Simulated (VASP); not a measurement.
# BN (P6_3mc) in VASP: further runs, part 2 of 2

VASP 6.6.1.

## Step 3: Single point, PBEsol (atoms moved along the polar distortion)

Contents of INCAR:

```
SYSTEM = BN
ALGO     = Normal         ! electronic algorithm
EDIFF    = 1E-6           ! SCF threshold, eV
ENCUT    = 600            ! plane-wave cutoff, eV
GGA      = PS             ! functional
GGA_COMPAT= .FALSE.      
ISIF     = 2              ! what is computed and relaxed
ISMEAR   = 0              ! smearing method
LASPH    = .TRUE.         ! aspherical terms in the spheres
LCHARG   = .FALSE.        ! write CHGCAR
LREAL    = .FALSE.        ! projectors in reciprocal space
LWAVE    = .FALSE.        ! write WAVECAR
NBANDS   = 16             ! bands
NELM     = 120            ! most SCF steps
PREC     = Accurate       ! precision mode
SIGMA    = 0.01           ! smearing width, eV
```

Contents of KPOINTS:

```
k-points
0
G
  12 12 6
  0 0 0
```

Contents of POSCAR:

```
BN
1.0
    2.5500000000      0.0000000000      0.0000000000
   -1.2750000000      2.2083647797      0.0000000000
    0.0000000000      0.0000000000      4.2100000000
B N
2 2
Direct
    0.3333333333      0.6666666667     -0.0002827206
    0.6666666667      0.3333333333      0.4997172794
    0.3333333333      0.6666666667      0.3742827206
    0.6666666667      0.3333333333      0.8742827206
```

Potentials or basis: VASP PAW PBE potentials, release 64 (B, N).

Run with:

```console
> cat potpaw_PBE.64/B/POTCAR potpaw_PBE.64/N/POTCAR > POTCAR
> mpirun -np 1 vasp_std > vasp.out
```

Wall time 42 s (1 thread of Intel Xeon 8481C, shared host); peak memory 0.15 GiB.

The run converged. Its results:

| Quantity | Value |
| --- | --- |
| Free energy | -36.6322 eV |
| Pressure | -3.0 GPa |
| Largest force | 0.003 eV/Å |
| Band gap on the k mesh | 4.97 eV (least direct gap 8.18 eV) |

Forces on the atoms (eV/Å):
```
B    0.000  0.000  0.003
B    0.000  0.000  0.003
N    0.000  0.000 -0.003
N    0.000  0.000 -0.003
```

Stress tensor (GPa, compression positive):
```
-3.57  0.00  0.00
 0.00 -3.57  0.00
 0.00  0.00 -1.81
```

Levels at points of the mesh, in eV from the valence-band top:
| k point | band 4 | band 5 | band 6 | band 7 | band 8 | band 9 | band 10 | band 11 | band 12 | band 13 |
| --- | --- | --- | --- | --- | --- | --- | --- | --- | --- | --- |
| (0.00, 0.00, 0.00) | -2.14 | -2.14 | -0.27 | 0.00 | 0.00 | 8.28 | 8.28 | 8.58 | 9.40 | 10.63 |
| (0.50, 0.00, 0.00) | -7.81 | -6.94 | -5.01 | -4.47 | -2.11 | 6.53 | 7.81 | 10.50 | 11.35 | 12.90 |
| (0.00, 0.00, 0.50) | -5.72 | -1.19 | -1.19 | -1.19 | -1.19 | 9.37 | 9.37 | 9.84 | 9.84 | 9.84 |
| (0.50, 0.00, 0.50) | -10.07 | -3.79 | -3.79 | -3.57 | -3.57 | 6.44 | 6.44 | 9.92 | 9.92 | 14.19 |

Caveat: the cell differs from its parent crystal (atoms moved along the polar distortion); the PAW data sets were made with another functional, which shifts forces and pressure a little.

## Step 4: Single point, PBEsol (atoms moved along the polar distortion)

Contents of INCAR:

```
SYSTEM = BN
  PREC = Accurate
  ENCUT = 600
  EDIFF = 1E-6
  ISMEAR = 0
  SIGMA = 0.01
  LREAL = .FALSE.
  LASPH = .TRUE.
  NELM = 120
  ALGO = Normal
  ISIF = 2
  LWAVE = .FALSE.
  LCHARG = .FALSE.
  GGA = PS
  NBANDS = 16
  GGA_COMPAT = .FALSE.
```

Contents of KPOINTS:

```
Automatic mesh
0
G
  12 12 6
  0 0 0
```

Contents of POSCAR:

```
BN
1.0
    2.5500000000      0.0000000000      0.0000000000
   -1.2750000000      2.2083647797      0.0000000000
    0.0000000000      0.0000000000      4.2100000000
B N
2 2
Direct
    0.3333333333      0.6666666667     -0.0379130883
    0.6666666667      0.3333333333      0.4620869117
    0.3333333333      0.6666666667      0.4119130883
    0.6666666667      0.3333333333      0.9119130883
```

Potentials or basis: VASP PAW PBE potentials, release 64 (B, N).

Run with:

```console
> cat potpaw_PBE.64/B/POTCAR potpaw_PBE.64/N/POTCAR > POTCAR
> mpirun -np 1 vasp_std > vasp.out
```

OUTCAR:

```text
SYSTEM = BN
   PREC = Accurate
   ENCUT = 600
   EDIFF = 1E-6
   ISMEAR = 0
   LREAL = .FALSE.
   LASPH = .TRUE.
   NELM = 120
   ISIF = 2
   GGA = PS

 ion  position               nearest neighbor table
   1  0.333  0.667  0.962-   4 1.49   4 1.49   4 1.49   3 1.89
   2  0.667  0.333  0.462-   3 1.49   3 1.49   3 1.49   4 1.89
   3  0.333  0.667  0.412-   2 1.49   2 1.49   2 1.49   1 1.89
   4  0.667  0.333  0.912-   1 1.49   1 1.49   1 1.49   2 1.89

  LATTYP: Found a hexagonal cell.
 ALAT       =     2.5500000000
 C/A-ratio  =     1.6509803922
[... 655 lines left out ...]
  Direction    XX          YY          ZZ          XY          YZ          ZX
  --------------------------------------------------------------------------------------
  -------------------------------------------------------------------------------------
  Total        0.4077778      0.4077778      5.9749796      0.0000000     -0.0000000     -0.0000000
  in kB       27.5575807     27.5575807    403.7884780      0.0000000     -0.0000000     -0.0000000
  external PRESSURE =     152.9678798 kB  Pullay stress =       0.0000000 kB

 VOLUME and BASIS-vectors are now :
 -----------------------------------------------------------------------------
  energy-cutoff  :      600.00
  volume of cell :       23.71
      direct lattice vectors                 reciprocal lattice vectors
     2.550000000  0.000000000  0.000000000     0.392156863  0.226411870  0.000000000
    -1.275000000  2.208364780  0.000000000     0.000000000  0.452823741  0.000000000
     0.000000000  0.000000000  4.210000000     0.000000000  0.000000000  0.237529691

 POSITION                                       TOTAL-FORCE (eV/Angst)
 -----------------------------------------------------------------------------------
     -0.00000      1.47224      4.05039         0.000000     -0.000000      2.414342
      1.27500      0.73612      1.94539        -0.000000      0.000000      2.414342
     -0.00000      1.47224      1.73415        -0.000000      0.000000     -2.414342
      1.27500      0.73612      3.83915         0.000000     -0.000000     -2.414342
 -----------------------------------------------------------------------------------
    total drift:                               -0.000000      0.000000     -0.000676

  FREE ENERGIE OF THE ION-ELECTRON SYSTEM (eV)
  ---------------------------------------------------
  free  energy   TOTEN  =       -35.3689085149 eV

  energy  without entropy=      -35.3689085148  energy(sigma->0) =      -35.36890851
```

stdout:

```text
POSCAR found type information on POSCAR B N
 POSCAR found :  2 types and       4 ions
 scaLAPACK will be used
 -----------------------------------------------------------------------------
|                                                                             |
|                                                                             |
|     You enforced a specific xc type in the INCAR file but a different       |
|     I HOPE YOU KNOW WHAT YOU ARE DOING!                                     |
|                                                                             |
 -----------------------------------------------------------------------------

 LDA part: xc-table for (Slater+PW92), standard interpolation
 POSCAR, INCAR and KPOINTS ok, starting setup
 FFT: planning ... GRIDC
 FFT: planning ... GRID_SOFT
 FFT: planning ... GRID
 WAVECAR not read
 entering main loop
```

Wall time 23 s (1 thread of Intel Xeon 8481C, shared host); peak memory 0.15 GiB.

Results:

* Free energy: -35.3689 eV
* Pressure: 15.3 GPa
* Largest force: 2.414 eV/Å
* Band gap on the k mesh: 3.68 eV (least direct gap 6.18 eV)

Forces on the atoms (eV/Å):
```
B    0.000  0.000  2.414
B    0.000  0.000  2.414
N    0.000  0.000 -2.414
N    0.000  0.000 -2.414
```

Levels at points of the mesh, in eV from the valence-band top:
```csv
k point,band 5,band 6,band 7,band 8,band 9,band 10,band 11,band 12
"(0.00, 0.00, 0.00)",-4.19,-2.64,-2.64,0.00,7.14,7.48,7.48,8.13
"(0.50, 0.00, 0.00)",-7.20,-7.12,-5.04,-3.84,5.12,5.90,9.29,9.74
"(0.00, 0.00, 0.50)",-3.46,-3.46,-3.46,-3.46,8.02,8.02,8.51,8.51
"(0.50, 0.00, 0.50)",-6.18,-6.18,-3.12,-3.12,3.90,3.90,7.34,7.34
```

Caveat: the cell differs from its parent crystal (atoms moved along the polar distortion); the stress differs along the axes, from 3 to 40 GPa; the PAW data sets were made with another functional, which shifts forces and pressure a little. A k mesh can miss the band edges.

## Step 5: Summary

```csv
cell,smearing,gap on the mesh (eV),pressure (GPa)
"as given, atomic positions A",gaussian 0.02 eV,4.97,-3.0
"as given, atomic positions A",gaussian 0.01 eV,4.97,-3.0
"as given, atomic positions B",gaussian 0.01 eV,3.68,15.3
```

Alike in all rows: task single point; level PBEsol; potentials or basis VASP PAW PBE potentials, release 64 (B, N); no spin polarisation; k mesh 12 × 12 × 6; cutoff (eV) 600.

Caveats: the PAW data sets were made with another functional, which shifts forces and pressure a little; the stress differs along the axes, from 3 to 40 GPa (at least some runs).

Total energies depend on the potentials used, so only differences within one code and one set of settings carry meaning.
